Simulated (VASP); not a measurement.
# NbC (Fm-3m) in VASP: a series of runs

NbC is run at these levels: PBE, r2SCAN+U; tasks: single point.

Program: VASP 6.6.1. These are calculated values, not measurements. Logs are shortened: lines on timing, memory, paths and dates and some standing lists are left out, and cuts for length are marked.

### Step 1. The cell of the first run

Symmetry: Fm-3m, No. 225, cubic system. The conventional cell has a = 4.508 Å, b = 4.508 Å, c = 4.508 Å, α = 90.00°, β = 90.00°, γ = 90.00°. Nb (site symmetry m-3m) has 6 C at 2.25 Å within 3.0 Å. Within 3.0 Å of C (site symmetry m-3m) lie 6 Nb at 2.25 Å.

### Step 2. Single point, PBE

Input file INCAR:

```
SYSTEM = NbC
ALGO = Normal
EDIFF = 1E-6
ENCUT = 600
GGA = PE
GGA_COMPAT = .FALSE.
ISIF = 2
ISMEAR = -4
LASPH = .TRUE.
LCHARG = .FALSE.
LREAL = .FALSE.
LWAVE = .FALSE.
NBANDS = 16
NELM = 120
PREC = Accurate
SIGMA = 0.1
```

Input file KPOINTS:

```
k-points
0
G
  8 8 8
  0 0 0
```

Input file POSCAR:

```
NbC
1.0
    0.0000000000      2.2540454612      2.2540454612
    2.2540454612      0.0000000000      2.2540454612
    2.2540454612      2.2540454612      0.0000000000
Nb C
1 1
Direct
    0.0000000000      0.0000000000      0.0000000000
    0.5000000000      0.5000000000      0.5000000000
```

Potentials or basis: VASP PAW PBE potentials, release 64 (Nb_sv, C).

Run with:

```bash
> cat potpaw_PBE.64/Nb_sv/POTCAR potpaw_PBE.64/C/POTCAR > POTCAR
> mpirun -np 1 vasp_std > vasp.out
```

OUTCAR:

```text
SYSTEM = NbC
   EDIFF = 1E-6
   ENCUT = 600
   GGA = PE
   ISIF = 2
   ISMEAR = -4
   LASPH = .TRUE.
   LREAL = .FALSE.
   NELM = 120
   PREC = Accurate

 ion  position               nearest neighbor table
   1  0.000  0.000  0.000-   2 2.25   2 2.25   2 2.25   2 2.25   2 2.25   2 2.25
   2  0.500  0.500  0.500-   1 2.25   1 2.25   1 2.25   1 2.25   1 2.25   1 2.25

  LATTYP: Found a face centered cubic cell.
 ALAT       =     4.5080909224

  Lattice vectors:

 A1 = (   0.0000000000,   2.2540454612,   2.2540454612)
 A2 = (   2.2540454612,   0.0000000000,   2.2540454612)
 A3 = (   2.2540454612,   2.2540454612,   0.0000000000)

Analysis of symmetry for initial positions (statically):
=====================================================================
 Subroutine PRICEL returns:
 Original cell was already a primitive cell.

 Routine SETGRP: Setting up the symmetry group for a
 face centered cubic supercell.

 Subroutine GETGRP returns: Found 48 space group operations
 (whereof 48 operations were pure point group operations)
 out of a pool of 48 trial point group operations.

The static configuration has the point symmetry O_h .

Analysis of symmetry for dynamics (positions and initial velocities):
=====================================================================
 Subroutine PRICEL returns:
 Original cell was already a primitive cell.

 Routine SETGRP: Setting up the symmetry group for a
 face centered cubic supercell.

 Subroutine GETGRP returns: Found 48 space group operations
 (whereof 48 operations were pure point group operations)
 out of a pool of 48 trial point group operations.

The dynamic configuration has the point symmetry O_h .

 Subroutine INISYM returns: Found 48 space group operations
 (whereof 48 operations are pure point group operations),
 and found     1 'primitive' translations

----------------------------------------------------------------------------------------

                                     Primitive cell

  volume of cell :      22.9044

  direct lattice vectors                    reciprocal lattice vectors
     0.000000000  2.254045461  2.254045461    -0.221823388  0.221823388  0.221823388
     2.254045461  0.000000000  2.254045461     0.221823388 -0.221823388  0.221823388
     2.254045461  2.254045461  0.000000000     0.221823388  0.221823388 -0.221823388

  length of vectors
     3.187701661  3.187701661  3.187701661     0.384209378  0.384209378  0.384209378

  position of ions in fractional coordinates (direct lattice)
     0.000000000  0.000000000  0.000000000
[... 81 lines left out ...]
   LREAL  =      F    real-space projection
   EDIFFG = 0.1E-04   stopping-criterion for IOM
   NSW    =      0    number of steps for IOM
   IBRION =     -1    ionic relax: 0-MD 1-quasi-New 2-CG
   NFREE  =      0    steps in history (QN), initial steepest desc. (CG)
   ISIF   =      2    stress and relaxation
   ISYM   =      2    0-nonsym 1-usesym 2-fastsym
   POTIM  = 0.5000    time-step for ionic-motion
   TEBEG  =    0.0;   TEEND  =   0.0 temperature during run
   PSTRESS=    0.0 pullay stress
   NELECT =      17.0000    total number of electrons
   NUPDOWN=      -1.0000    fix difference up-down
   EMIN   =  10.00;   EMAX   =-10.00  energy-range for DOS
   EFERMI =   0.00;   METHOD = LEGACY
   ISMEAR =    -4;   SIGMA  =   0.10  broadening in eV -4-tet -1-fermi 0-gaus
   EFERMI_NEDOS =   21; number of points for ismear=-14 and -15
   IALGO  =     38    algorithm
   IMIX   =      4    mixing-type and parameters
     AMIX     =   0.40;   BMIX     =  1.00
     AMIX_MAG =   1.60;   BMIX_MAG =  1.00
  volume/ion in A,a.u.               =      11.45        77.28
  Fermi-wavevector in a.u.,A,eV,Ry     =   1.482240  2.801027 29.892473  2.197035
  Thomas-Fermi vector in A             =   2.596050
   LORBIT       =      0    0 simple, 1 ext, 2 COOP (PROOUT), +10 PAW based schemes
   GGA     = PE    functional components
   LHFCALC =     F    Hartree Fock is set to
   AEXX    =    0.0000 exact exchange contribution
   IVDW    =     0    specifies the selected vdW correction
   LEPSILON=     F    determine dielectric tensor
   LRPA    =     F    only Hartree local field effects (RPA)
 non-spin polarized calculation
 Fermi weights with tetrahedron method witout Bloechl corrections
  energy-cutoff  :      600.00
  volume of cell :       22.90
 maximum number of plane-waves:       778
 NGX is ok and might be reduce to    28

 number of electron      17.0000000 magnetization

 Free energy of the ion-electron system (eV)
  ---------------------------------------------------
  ext. energy  EPLUGINS =         0.00000000
  ---------------------------------------------------
  free energy    TOTEN  =       -20.43882326 eV

  energy without entropy =      -20.43882326  energy(sigma->0) =      -20.43882326

 E-fermi :  12.2739     XC(G=0): -12.9495

 val. band max:       12.4364344120   @ k =   0.2500   0.0000   0.0000
 cond. band min:      11.9890875274   @ k =   0.0000   0.0000   0.0000
 fundamental gap:     -0.4473468846
 Fermi energy:        12.2739009423

 k-point     1 :       0.0000    0.0000    0.0000
  band No.  band energies     occupation
      1     -43.5753      2.00000
      2     -19.3026      2.00000
      3     -19.3026      2.00000
      4     -19.3026      2.00000
      5      -1.1172      2.00000
      6      10.9508      2.00000
[... 433 lines left out ...]
      3     -19.5787      2.00000
      4     -19.4455      2.00000
      5       1.6321      2.00000
      6       5.8976      2.00000
[... 8 lines left out ...]
     15      25.2204      0.00000
     16      25.8731      0.00000

 [... further k-points ...]

------------------------ aborting loop because EDIFF is reached ----------------------------------------

  FORCE on cell =-STRESS in cart. coord.  units (eV):
  Direction    XX          YY          ZZ          XY          YZ          ZX
  --------------------------------------------------------------------------------------
  -------------------------------------------------------------------------------------
  Total       -0.6081462     -0.6081462     -0.6081462      0.0000000      0.0000000      0.0000000
  in kB      -42.5403023    -42.5403023    -42.5403023      0.0000000      0.0000000      0.0000000
  external PRESSURE =     -42.5403023 kB  Pullay stress =       0.0000000 kB

 VOLUME and BASIS-vectors are now :
 -----------------------------------------------------------------------------
  energy-cutoff  :      600.00
  volume of cell :       22.90
      direct lattice vectors                 reciprocal lattice vectors
     0.000000000  2.254045461  2.254045461    -0.221823388  0.221823388  0.221823388
     2.254045461  0.000000000  2.254045461     0.221823388 -0.221823388  0.221823388
     2.254045461  2.254045461  0.000000000     0.221823388  0.221823388 -0.221823388

 POSITION                                       TOTAL-FORCE (eV/Angst)
 -----------------------------------------------------------------------------------
      0.00000      0.00000      0.00000         0.000000     -0.000000      0.000000
      2.25405      2.25405      2.25405        -0.000000      0.000000     -0.000000
 -----------------------------------------------------------------------------------
    total drift:                               -0.000000      0.000000      0.000000

  FREE ENERGIE OF THE ION-ELECTRON SYSTEM (eV)
  ---------------------------------------------------
  free  energy   TOTEN  =       -20.4388232638 eV

  energy  without entropy=      -20.4388232638  energy(sigma->0) =      -20.43882326
```

OSZICAR:

```text
N       E                     dE             d eps       ncg     rms          rms(c)
DAV:   1     0.148922140400E+03    0.14892E+03   -0.96859E+03   928   0.119E+03
DAV:   2    -0.169753428622E+02   -0.16590E+03   -0.15601E+03  1104   0.388E+02
DAV:   3    -0.237720122853E+02   -0.67967E+01   -0.66142E+01  1312   0.715E+01
DAV:   4    -0.241684302689E+02   -0.39642E+00   -0.39582E+00  1280   0.162E+01
DAV:   5    -0.241769683921E+02   -0.85381E-02   -0.85372E-02  1304   0.220E+00    0.126E+01
DAV:   6    -0.205848491703E+02    0.35921E+01   -0.80290E+00  1424   0.289E+01    0.369E+00
DAV:   7    -0.204484232386E+02    0.13643E+00   -0.63906E-01  1200   0.759E+00    0.233E+00
DAV:   8    -0.204519109778E+02   -0.34877E-02   -0.16631E-01  1552   0.425E+00    0.165E+00
DAV:   9    -0.204384702267E+02    0.13441E-01   -0.29969E-02  1376   0.190E+00    0.195E-01
DAV:  10    -0.204388535088E+02   -0.38328E-03   -0.94202E-04  1112   0.346E-01    0.783E-02
DAV:  11    -0.204388225240E+02    0.30985E-04   -0.69002E-05  1376   0.880E-02    0.254E-02
DAV:  12    -0.204388232638E+02   -0.73976E-06   -0.80210E-06  1128   0.244E-02
   1 F= -.20438823E+02 E0= -.20438823E+02  d E =0.000000E+00
```

stdout:

```text
POSCAR found type information on POSCAR NbC
 POSCAR found :  2 types and       2 ions
 scaLAPACK will be used
 LDA part: xc-table for (Slater+PW92), standard interpolation
 POSCAR, INCAR and KPOINTS ok, starting setup
 FFT: planning ... GRIDC
 FFT: planning ... GRID_SOFT
 FFT: planning ... GRID
 WAVECAR not read
 entering main loop
 -----------------------------------------------------------------------------
|                                                                             |
|           W    W    AA    RRRRR   N    N  II  N    N   GGGG   !!!           |
|           W    W   A  A   R    R  NN   N  II  NN   N  G    G  !!!           |
|           W    W  A    A  R    R  N N  N  II  N N  N  G       !!!           |
|           W WW W  AAAAAA  RRRRR   N  N N  II  N  N N  G  GGG   !            |
|           WW  WW  A    A  R   R   N   NN  II  N   NN  G    G                |
|           W    W  A    A  R    R  N    N  II  N    N   GGGG   !!!           |
|                                                                             |
|     Tetrahedron method does not include variations of the Fermi             |
|     occupations, so forces and stress will be inaccurate. We suggest        |
|     using a different smearing scheme ISMEAR = 1 or 2 for metals in         |
|     relaxations.                                                            |
|                                                                             |
 -----------------------------------------------------------------------------
```

It took 30 s on 1 thread of Intel Xeon 8259CL, shared host; peak memory 0.16 GiB.

Results:

- Free energy: -20.4388 eV
- Pressure: -4.3 GPa
- Band gap on the k mesh: zero (an odd number of electrons rules out a gap without spin polarisation)

Caveat: the cell stands under tension; an odd number of electrons without spin polarisation forces a metal; a magnetic or distorted state may lie lower; tetrahedron occupations give inexact forces and stress in metals.

### Step 3. Single point, r2SCAN+U

Input file POSCAR:

```
NbC
1.0
    0.0000000000      2.2540454612      2.2540454612
    2.2540454612      0.0000000000      2.2540454612
    2.2540454612      2.2540454612      0.0000000000
Nb C
1 1
Direct
    0.0740000000      0.3740000000      0.1700000000
    0.5740000000      0.8740000000      0.6700000000
```

Input file INCAR.step1:

```
  ALGO = Normal
  EDIFF = 1E-5
  ENCUT = 660
  GGA = PE
  GGA_COMPAT = F
  ISMEAR = 0
  LASPH = T
  LCHARG = F
  LDAU = T
  LDAUJ = 0 0
  LDAUL = 2 -1
  LDAUTYPE = 2
  LDAUU = 2.1 0
  LMAXMIX = 4
  LREAL = F
  LWAVE = T
  NBANDS = 16
  NELM = 200
  PREC = Accurate
  SIGMA = 0.1
```

Input file INCAR.step2:

```
  ALGO = Normal
  EDIFF = 1E-6
  ENCUT = 660
  GGA_COMPAT = F
  ISIF = 2
  ISMEAR = 0
  ISTART = 1
  LASPH = T
  LCHARG = F
  LDAU = T
  LDAUJ = 0 0
  LDAUL = 2 -1
  LDAUPRINT = 1
  LDAUTYPE = 2
  LDAUU = 2.1 0
  LMAXMIX = 4
  LMIXTAU = T
  LREAL = F
  LWAVE = F
  METAGGA = R2SCAN
  NBANDS = 16
  NELM = 200
  PREC = Accurate
  SIGMA = 0.1
```

Input file KPOINTS:

```
k-points
0
Gamma
  4 4 4
```

Potentials or basis: VASP PAW PBE potentials, release 64 (Nb_sv, C).

Run with:

```bash
> cat potpaw_PBE.64/Nb_sv/POTCAR potpaw_PBE.64/C/POTCAR > POTCAR
> cp INCAR.step1 INCAR
> mpirun -np 1 vasp_std > vasp.out
> cp INCAR.step2 INCAR
> mpirun -np 1 vasp_std > vasp.out
```

Wall time 67 s (1 thread of Intel Xeon 8259CL, shared host); peak memory 0.16 GiB.

It converged, with:

* Free energy: -34.0798 eV
* Pressure: -0.1 GPa
* Band gap on the k mesh: zero (an odd number of electrons rules out a gap without spin polarisation)

Levels at points of the mesh, in eV from the Fermi level:
```csv
k point,band 6,band 7,band 8,band 9,band 10,band 11
"(0.00, 0.00, 0.00)",-0.98,-0.98,-0.98,-0.13,-0.13,-0.13
"(0.50, 0.00, 0.00)",-7.64,-5.08,-5.08,2.47,2.47,3.89
"(0.50, 0.50, 0.00)",-4.08,-3.90,-1.34,-1.34,2.16,3.56
```

Eigenvalues of the final occupation matrices:
| site | spin | trace | eigenvalues |
| --- | --- | --- | --- |
| site 1 d | 1 | 1.08 | 0.20 0.20 0.20 0.25 0.25 |
| site 1 d | 2 | 1.08 | 0.20 0.20 0.20 0.25 0.25 |

Caveat: the k points lie up to 0.60 Å⁻¹ apart, too coarse for converged energies and pressures of a metal; the PAW data sets were made with another functional, which shifts forces and pressure a little; an odd number of electrons without spin polarisation forces a metal; a magnetic or distorted state may lie lower; U without spin polarisation on a metal has little footing; the U is typed as a test and isn't derived for this compound.

The gap in the log of VASP goes by the Fermi energy; the results here count the filled bands.